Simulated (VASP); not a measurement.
# Li (P6_3/mmc) in VASP: notebook

The runs below take Li through relaxation of cell and atoms, single point, with LDA.

Everything below comes from runs of VASP 6.6.1. Logs are shortened: lines on timing, memory, paths and dates and some standing lists are left out, and cuts for length are marked.

**1. The cell of the first run**

The structure is hexagonal, space group P6_3/mmc (No. 194). The conventional cell has a = 3.638 Å, b = 3.638 Å, c = 5.167 Å, α = 90.00°, β = 90.00°, γ = 120.00°. Li (site symmetry -3m) has 8 Li at 2.47 to 2.58 Å within 3.3 Å. Within 3.4 Å of Li (site symmetry -6m2) lie 12 Li at 2.47 to 3.33 Å.

This isn't the form of Li at room conditions, which is bcc.

**2. Relaxation of cell and atoms, LDA, target pressure 5.6 GPa, at which the enthalpy is minimised**

INCAR

```
SYSTEM = Li
PREC     = Accurate       ! precision mode
ENCUT    = 600            ! plane-wave cutoff, eV
EDIFF    = 1E-6           ! SCF threshold, eV
ISMEAR   = -1             ! smearing method
SIGMA    = 0.08           ! smearing width, eV
LREAL    = .FALSE.        ! projectors in reciprocal space
LASPH    = .TRUE.         ! aspherical terms in the spheres
NELM     = 80             ! most SCF steps
ALGO     = Normal         ! electronic algorithm
ISIF     = 3              ! what is computed and relaxed
LWAVE    = .FALSE.        ! write WAVECAR
LCHARG   = .FALSE.        ! write CHGCAR
IBRION   = 2              ! ionic algorithm
NSW      = 60             ! ionic steps
EDIFFG   = -0.005         ! ionic threshold
PSTRESS  = 56.0
```

KPOINTS

```
regular mesh
0
G
  10 10 6
  0 0 0
```

POSCAR

```
Li
1.0
    3.6384465377      0.0000000000      0.0000000000
   -1.8192232689      3.1509871320      0.0000000000
    0.0000000000      0.0000000000      5.1665940836
Li
4
Direct
    0.0000000000      0.0000000000      0.0000000000
    0.0000000000      0.0000000000      0.5000000000
    0.3333333333      0.6666666667      0.2500000000
    0.6666666667      0.3333333333      0.7500000000
```

Potentials or basis: VASP PAW LDA potentials, release 64 (Li_sv).

Launch:

```console
$ cat potpaw_LDA.64/Li_sv/POTCAR > POTCAR
$ mpirun -np 1 vasp_std > vasp.out
```

OUTCAR:

```text
SYSTEM = Li
   PREC = Accurate
   ENCUT = 600
   EDIFF = 1E-6
   ISMEAR = -1
   LREAL = .FALSE.
   LASPH = .TRUE.
   NELM = 80
   ISIF = 3
   IBRION = 2
   NSW = 60
   EDIFFG = -0.005
   PSTRESS = 56.0

 ion  position               nearest neighbor table
   1  0.000  0.000  0.000-   3 2.47   4 2.47   4 2.47   3 2.47   4 2.47   3 2.47   2 2.58   2 2.58

   2  0.000  0.000  0.500-   3 2.47   4 2.47   4 2.47   3 2.47   4 2.47   3 2.47   1 2.58   1 2.58

   3  0.333  0.667  0.250-   1 2.47   2 2.47   1 2.47   2 2.47   1 2.47   2 2.47
   4  0.667  0.333  0.750-   1 2.47   2 2.47   1 2.47   2 2.47   1 2.47   2 2.47

  LATTYP: Found a hexagonal cell.
 ALAT       =     3.6384465377
 C/A-ratio  =     1.4200000000

  Lattice vectors:

 A1 = (   3.6384465377,   0.0000000000,   0.0000000000)
 A2 = (  -1.8192232689,   3.1509871320,   0.0000000000)
 A3 = (   0.0000000000,   0.0000000000,   5.1665940836)

Analysis of symmetry for initial positions (statically):
=====================================================================
 Subroutine PRICEL returns:
 Original cell was already a primitive cell.

 Routine SETGRP: Setting up the symmetry group for a
 hexagonal supercell.

 Subroutine GETGRP returns: Found 24 space group operations
 (whereof 12 operations were pure point group operations)
 out of a pool of 24 trial point group operations.

The static configuration has the point symmetry D_3d.
 The point group associated with its full space group is D_6h.

Analysis of symmetry for dynamics (positions and initial velocities):
=====================================================================
 Subroutine PRICEL returns:
 Original cell was already a primitive cell.

 Routine SETGRP: Setting up the symmetry group for a
 hexagonal supercell.

 Subroutine GETGRP returns: Found 24 space group operations
 (whereof 12 operations were pure point group operations)
 out of a pool of 24 trial point group operations.

The dynamic configuration has the point symmetry D_3d.
 The point group associated with its full space group is D_6h.

 Subroutine INISYM returns: Found 24 space group operations
 (whereof 12 operations are pure point group operations),
 and found     1 'primitive' translations

----------------------------------------------------------------------------------------

                                     Primitive cell

  volume of cell :      59.2334

  direct lattice vectors                    reciprocal lattice vectors
     3.638446538  0.000000000  0.000000000     0.274842571  0.158680432  0.000000000
    -1.819223269  3.150987132  0.000000000     0.000000000  0.317360864  0.000000000
     0.000000000  0.000000000  5.166594084     0.000000000  0.000000000  0.193551106

  length of vectors
     3.638446538  3.638446538  5.166594084     0.317360864  0.317360864  0.193551106

  position of ions in fractional coordinates (direct lattice)
     0.000000000  0.000000000  0.000000000
     0.000000000  0.000000000  0.500000000
     0.333333333  0.666666667  0.250000000
     0.666666667  0.333333333  0.750000000

  ion indices of the primitive-cell ions
   primitive index   ion index
                 1           1
                 2           2
                 3           3
                 4           4

----------------------------------------------------------------------------------------

 KPOINTS: regular mesh

Automatic generation of k-mesh.
 Grid dimensions read from file:
 generate k-points for:   10   10    6

 Generating k-lattice:

  Cartesian coordinates                     Fractional coordinates (reciprocal lattice)
     0.027484257  0.015868043  0.000000000     0.100000000  0.000000000  0.000000000
     0.000000000  0.031736086  0.000000000     0.000000000  0.100000000  0.000000000
     0.000000000  0.000000000  0.032258518     0.000000000  0.000000000  0.166666667

  Length of vectors
     0.031736086  0.031736086  0.032258518

  Shift w.r.t. Gamma in fractional coordinates (k-lattice)
     0.000000000  0.000000000  0.000000000

 Subroutine IBZKPT returns following result:
 ===========================================

 Found     56 irreducible k-points:

 Following reciprocal coordinates:
            Coordinates               Weight
  0.000000  0.000000  0.000000      1.000000
  0.100000 -0.000000  0.000000      6.000000
  0.200000 -0.000000  0.000000      6.000000
  0.300000  0.000000  0.000000      6.000000
  0.400000  0.000000  0.000000      6.000000
  0.500000  0.000000  0.000000      3.000000
[... 16 lines left out ...]
  0.300000  0.100000  0.166667     24.000000
  0.400000  0.100000  0.166667     24.000000
 [... further k-points ...]
   k-points           NKPTS =     56   k-points in BZ     NKDIM =     56   number of bands    NBANDS=     10
   number of dos      NEDOS =    301   number of ions     NIONS =      4
   total plane-waves  NPLWV =  37800
   dimension x,y,z NGX =    30 NGY =   30 NGZ =   42
   dimension x,y,z NGXF=    60 NGYF=   60 NGZF=   84
   ions per type =               4
   NGX,Y,Z   is equivalent  to a cutoff of  13.71, 13.71, 13.51 a.u.
   NGXF,Y,Z  is equivalent  to a cutoff of  27.41, 27.41, 27.03 a.u.
 SYSTEM =  Li
   PREC   = accura    normal or accurate (medium, high low for compatibility)
   ISTART =      0    job   : 0-new  1-cont  2-samecut
   ICHARG =      2    charge: 1-file 2-atom 10-const
   ISPIN  =      1    spin polarized calculation?
   LNONCOLLINEAR =      F non collinear calculations
   LSORBIT =      F    spin-orbit coupling
   LASPH  =      T    aspherical Exc in radial PAW
   ENCUT  =  600.0 eV  44.10 Ry    6.64 a.u.   7.27  7.27 10.32*2*pi/ulx,y,z
   NELM   =     80;   NELMIN=  2; NELMDL= -5     # of ELM steps
   EDIFF  = 0.1E-05   stopping-criterion for ELM
   LREAL  =      F    real-space projection
   EDIFFG = -.5E-02   stopping-criterion for IOM
   NSW    =     60    number of steps for IOM
   IBRION =      2    ionic relax: 0-MD 1-quasi-New 2-CG
   NFREE  =      1    steps in history (QN), initial steepest desc. (CG)
   ISIF   =      3    stress and relaxation
   ISYM   =      2    0-nonsym 1-usesym 2-fastsym
   POTIM  = 0.5000    time-step for ionic-motion
   TEBEG  =    0.0;   TEEND  =   0.0 temperature during run
   PSTRESS=   56.0 pullay stress
   NELECT =      12.0000    total number of electrons
   NUPDOWN=      -1.0000    fix difference up-down
   EMIN   =  10.00;   EMAX   =-10.00  energy-range for DOS
   EFERMI =   0.00;   METHOD = LEGACY
   ISMEAR =    -1;   SIGMA  =   0.08  broadening in eV -4-tet -1-fermi 0-gaus
   EFERMI_NEDOS =   21; number of points for ismear=-14 and -15
   IALGO  =     38    algorithm
   IMIX   =      4    mixing-type and parameters
     AMIX     =   0.40;   BMIX     =  1.00
     AMIX_MAG =   1.60;   BMIX_MAG =  1.00
  volume/ion in A,a.u.               =      14.81        99.93
  Fermi-wavevector in a.u.,A,eV,Ry     =   0.961493  1.816959 12.578169  0.924469
  Thomas-Fermi vector in A             =   2.090870
   LORBIT       =      0    0 simple, 1 ext, 2 COOP (PROOUT), +10 PAW based schemes
   GGA     = CA    functional components
   LHFCALC =     F    Hartree Fock is set to
   AEXX    =    0.0000 exact exchange contribution
   IVDW    =     0    specifies the selected vdW correction
   LEPSILON=     F    determine dielectric tensor
   LRPA    =     F    only Hartree local field effects (RPA)
 conjugate gradient relaxation of ions
 non-spin polarized calculation
  energy-cutoff  :      600.00
  volume of cell :       59.23
 maximum number of plane-waves:      1995
 NGX is ok and might be reduce to    30

--------------------------------------- Ionic step        1  -------------------------------------------

 number of electron      11.9999993 magnetization

 Free energy of the ion-electron system (eV)
  ---------------------------------------------------
  ext. energy  EPLUGINS =         0.00000000
  ---------------------------------------------------
  free energy    TOTEN  =        -7.07814359 eV

  energy without entropy =       -7.06497280  energy(sigma->0) =       -7.07155820

------------------------ aborting loop because EDIFF is reached ----------------------------------------

  FORCE on cell =-STRESS in cart. coord.  units (eV):
  Direction    XX          YY          ZZ          XY          YZ          ZX
  --------------------------------------------------------------------------------------
  -------------------------------------------------------------------------------------
  Total        1.4839338      1.4839338      3.4658982     -0.0000000     -0.0000000      0.0000000
  in kB       40.1382217     40.1382217     93.7474387     -0.0000000     -0.0000000      0.0000000
  external PRESSURE =       2.0079607 kB  Pullay stress =      56.0000000 kB
[... 99 lines left out ...]
  FREE ENERGIE OF THE ION-ELECTRON SYSTEM (eV)
  ---------------------------------------------------
  free  energy   TOTEN  =        -7.2165191148 eV

  energy  without entropy=       -7.2040663589  energy(sigma->0) =       -7.21029274

  enthalpy is  TOTEN    =        -5.1300402965 eV   P V=        2.0864788182

[... ionic steps 4 to 7 ...]

--------------------------------------- Ionic step        8  -------------------------------------------

 number of electron      11.9999953 magnetization

------------------------ aborting loop because EDIFF is reached ----------------------------------------

  FORCE on cell =-STRESS in cart. coord.  units (eV):
  Direction    XX          YY          ZZ          XY          YZ          ZX
  --------------------------------------------------------------------------------------
  -------------------------------------------------------------------------------------
  Total        1.3209635      1.3209635      1.4879545     -0.0000000      0.0000000      0.0000000
  in kB       35.9802645     35.9802645     40.5287476     -0.0000000      0.0000000      0.0000000
  external PRESSURE =     -18.5035744 kB  Pullay stress =      56.0000000 kB
[... 65 lines left out ...]
  enthalpy is  TOTEN    =        -5.4138743789 eV   P V=        1.8524968133

--------------------------------------- Ionic step       10  -------------------------------------------

 number of electron      11.9999953 magnetization

 Free energy of the ion-electron system (eV)
  ---------------------------------------------------
  ext. energy  EPLUGINS =         0.00000000
  ---------------------------------------------------
  free energy    TOTEN  =        -7.35876254 eV

  energy without entropy =       -7.32775679  energy(sigma->0) =       -7.34325967

 E-fermi :   1.8631     XC(G=0):  -8.1858

 val. band max:        1.8465074658   @ k =   0.2000   0.1000   0.1667
 cond. band min:       1.8994421340   @ k =   0.4000   0.2000   0.3333
 fundamental gap:      0.0529346682
 Fermi energy:         1.8630957084

 k-point     1 :       0.0000    0.0000    0.0000
  band No.  band energies     occupation
      1     -43.5270      2.00000
      2     -43.4509      2.00000
      3     -43.3915      2.00000
      4     -43.3173      2.00000
      5      -1.9406      2.00000
      6       0.1978      2.00000
      7       0.2156      2.00000
      8       5.8342      0.00000
      9      10.3716      0.00000
     10      12.3911      0.00000
[... 287 lines left out ...]
 k-point    24 :       0.4000    0.1000    0.1667
  band No.  band energies     occupation
      1     -43.4526      2.00000
      2     -43.4384      2.00000
      3     -43.3771      2.00000
      4     -43.3646      2.00000
      5       0.7441      2.00000
      6       1.7420      1.63916
      7       2.6723      0.00008
      8       3.3289      0.00000
      9       6.1828      0.00000
     10       6.7271      0.00000

 [... further k-points ...]

------------------------ aborting loop because EDIFF is reached ----------------------------------------

  FORCE on cell =-STRESS in cart. coord.  units (eV):
  Direction    XX          YY          ZZ          XY          YZ          ZX
  --------------------------------------------------------------------------------------
  -------------------------------------------------------------------------------------
  Total        1.9281630      1.9281630      1.9319311     -0.0000000     -0.0000000      0.0000000
  in kB       55.8467466     55.8467466     55.9558828     -0.0000000     -0.0000000      0.0000000
  external PRESSURE =      -0.1168747 kB  Pullay stress =      56.0000000 kB
[... 19 lines left out ...]
  FREE ENERGIE OF THE ION-ELECTRON SYSTEM (eV)
  ---------------------------------------------------
  free  energy   TOTEN  =        -7.3587625430 eV

  energy  without entropy=       -7.3277567927  energy(sigma->0) =       -7.34325967

  enthalpy is  TOTEN    =        -5.4253082974 eV   P V=        1.9334542456

 reached required accuracy - stopping structural energy minimisation
```

Run time: 88 s. Hardware: 1 thread of Intel Xeon 6975P-C (Granite Rapids), shared host; peak memory 0.16 GiB.

What came out:

| Property | Result |
| --- | --- |
| Free energy | -7.3588 eV |
| Relaxed volume | 13.83 Å³/atom |
| Relaxed cell | a = 3.078 Å, b = 3.078 Å, c = 6.742 Å, α = 90.00°, β = 90.00°, γ = 120.00° |
| Space group after relaxing (to 0.1 Å) | P6_3/mmc (No. 194) |
| Energy change on relaxing (the run minimises the enthalpy) | -70.2 meV/atom |
| Ionic steps | 10 |
| Pressure after relaxing | 5.6 GPa |
| Band gap on the k mesh | zero (bands 6 and 7 overlap by 2.40 eV) |

Step by step:
| step | energy change (eV) | largest force (eV/Å) | pressure (GPa) | volume (Å³) |
| --- | --- | --- | --- | --- |
| 1 | 0.0000 | 0.0000 | 5.80 | 59.23 |
| 2 | -0.0369 | 0.0000 | 5.62 | 59.38 |
| 3 | -0.1384 | 0.0000 | 5.25 | 59.69 |
| 4 | -0.2930 | 0.0000 | 4.76 | 59.76 |
| 5 | -0.3259 | 0.0000 | 2.88 | 57.87 |
| 6 | -0.3743 | 0.0000 | 4.12 | 59.18 |
| 7 | -0.3694 | 0.0000 | 3.43 | 58.48 |
| 8 | -0.3798 | 0.0000 | 3.75 | 58.82 |
| 9 | -0.1882 | 0.0000 | 7.11 | 53.00 |
| 10 | -0.2806 | 0.0000 | 5.59 | 55.32 |

Final structure:
```
CELL_PARAMETERS angstrom
3.07809 0.00000 0.00000
-1.53905 2.66571 0.00000
0.00000 0.00000 6.74158
ATOMIC_POSITIONS crystal
Li 0.00000 0.00000 0.00000
Li 0.00000 0.00000 0.50000
Li 0.33333 0.66667 0.25000
Li 0.66667 0.33333 0.75000
```

Caveat: the cutoff is under 1.25 times the usual one of these potentials, so pressure, stress and relaxed cells hold a basis-set (Pulay) error; the cell is relaxed towards a set pressure, so the run minimises the enthalpy, not the energy; a cell axis changed by over 15 % at a fixed basis, so the end point is rough.

**3. Single point, LDA**

INCAR

```
SYSTEM = Li
PREC = Accurate
ENCUT = 520
EDIFF = 1E-6
ISMEAR = -1
SIGMA = 0.08
LREAL = .FALSE.
LASPH = .TRUE.
NELM = 60
ALGO = Normal
ISIF = 2
LWAVE = .FALSE.
LCHARG = .FALSE.
NBANDS = 10
```

KPOINTS

```
regular mesh
0
G
  16 16 9
  0 0 0
```

POSCAR

```
Li
1.0
    2.7516554700      0.0000000000      0.0000000000
   -1.3758277350      2.3830035394      0.0000000000
    0.0000000000      0.0000000000      4.5213831814
Li
2
Direct
    0.3333333333      0.6666666667      0.2500000000
    0.6666666667      0.3333333333      0.7500000000
```

Potentials or basis: VASP PAW LDA potentials, release 64 (Li_sv).

Launch:

```console
$ cat potpaw_LDA.64/Li_sv/POTCAR > POTCAR
$ mpirun -np 1 vasp_std > vasp.out
```

Run time: 16 s. Hardware: 1 thread of Intel Xeon (Emerald Rapids), shared host; peak memory 0.14 GiB.

Results (log left out):

```
Free energy            : -3.9824 eV
Band gap on the k mesh : zero (bands 3 and 4 overlap by 4.46 eV)
```

Levels at points of the mesh, in eV from the Fermi level:
| k point | band 1 | band 2 | band 3 | band 4 | band 5 | band 6 |
| --- | --- | --- | --- | --- | --- | --- |
| (0.00, 0.00, 0.00) | -45.15 | -45.08 | -3.82 | -0.23 | 4.13 | 15.33 |
| (0.50, 0.00, 0.00) | -45.08 | -45.06 | -0.18 | 1.47 | 5.61 | 7.00 |

Caveat: the cutoff is under 1.25 times the usual one of these potentials, so pressure, stress and relaxed cells hold a basis-set (Pulay) error.

**4. Single point, LDA**

INCAR

```
SYSTEM = Li
ALGO     = Normal         ! electronic algorithm
EDIFF    = 1E-6           ! SCF threshold, eV
ENCUT    = 520            ! plane-wave cutoff, eV
GGA      = CA             ! functional
ISIF     = 2              ! what is computed and relaxed
ISMEAR   = -1             ! smearing method
LASPH    = .True.         ! aspherical terms in the spheres
LCHARG   = .False.        ! write CHGCAR
LREAL    = .False.        ! projectors in reciprocal space
LWAVE    = .False.        ! write WAVECAR
NBANDS   = 10             ! bands
NELM     = 80             ! most SCF steps
PREC     = Accurate       ! precision mode
SIGMA    = 0.08           ! smearing width, eV
```

KPOINTS

```
k-points
0
Gamma
  16 16 9
  0 0 0
```

POSCAR is that of step 3.

Launch:

```console
$ cat potpaw_LDA.64/Li_sv/POTCAR > POTCAR
$ mpirun -np 1 vasp_std > vasp.out
```

Run time: 13 s. Hardware: 1 thread of Intel Xeon 8481C, shared host; peak memory 0.14 GiB.

The run converged. Its results:

```yaml
Free_energy: -3.9824 eV
Band_gap_on_the_k_mesh: zero (bands 3 and 4 overlap by 4.46 eV)
```

Levels at points of the mesh, in eV from the Fermi level:
```
           k point  band 1  band 2  band 3  band 4  band 5  band 6  band 7  band 8
(0.00, 0.00, 0.00)  -45.15  -45.08   -3.82   -0.23    4.13   15.33   15.33   17.04
(0.50, 0.00, 0.00)  -45.08  -45.06   -0.18    1.47    5.61    7.00    7.99    9.90
```

Caveat: the cutoff is under 1.25 times the usual one of these potentials, so pressure, stress and relaxed cells hold a basis-set (Pulay) error.

**5. Single point, LDA**

INCAR

```
ALGO = Normal
EDIFF = 1E-6
ENCUT = 520
ISIF = 2
ISMEAR = -1
LASPH = True
LCHARG = False
LREAL = False
LWAVE = False
NBANDS = 14
NELM = 100
PREC = Accurate
SIGMA = 0.08
```

KPOINTS

```
k-points
0
Gamma
  10 10 6
```

POSCAR

```
Li
1.0
    2.7837059280      0.0000000000      0.0000000000
   -1.3918529640      2.4107600503      0.0000000000
    0.0000000000      0.0000000000      8.8264949638
Li
4
Direct
    0.0000000000      0.0000000000      0.0000000000
    0.0000000000      0.0000000000      0.5000000000
    0.3333333333      0.6666666667      0.2500000000
    0.6666666667      0.3333333333      0.7500000000
```

Launch:

```console
$ cat potpaw_LDA.64/Li_sv/POTCAR > POTCAR
$ mpirun -np 1 vasp_std > vasp.out
```

Wall time 24 s (1 thread of Intel Xeon 8481C, shared host); peak memory 0.17 GiB.

The run converged. Its results:

| Item | Value |
| --- | --- |
| Free energy | -7.9625 eV |
| Band gap on the k mesh | zero (bands 6 and 7 overlap by 4.23 eV) |

Levels at points of the mesh, in eV from the Fermi level:
```csv
k point,band 2,band 3,band 4,band 5,band 6,band 7,band 8,band 9,band 10,band 11
"(0.00, 0.00, 0.00)",-45.09,-45.09,-45.05,-3.79,-2.56,-2.56,0.05,4.47,10.48,10.49
"(0.50, 0.00, 0.00)",-45.05,-45.05,-45.04,-0.23,0.58,0.68,1.55,4.51,4.58,6.04
"(0.00, 0.00, 0.50)",-45.12,-45.06,-45.06,-3.48,-3.48,-1.08,-1.08,6.47,6.47,15.21
"(0.50, 0.00, 0.50)",-45.06,-45.04,-45.04,0.01,0.01,1.29,1.29,4.79,4.79,5.78
```

Caveat: the cutoff is under 1.25 times the usual one of these potentials, so pressure, stress and relaxed cells hold a basis-set (Pulay) error.

(Part 1 of 2 ends here.)

The gap in the log of VASP goes by the Fermi energy; the results here count the filled bands.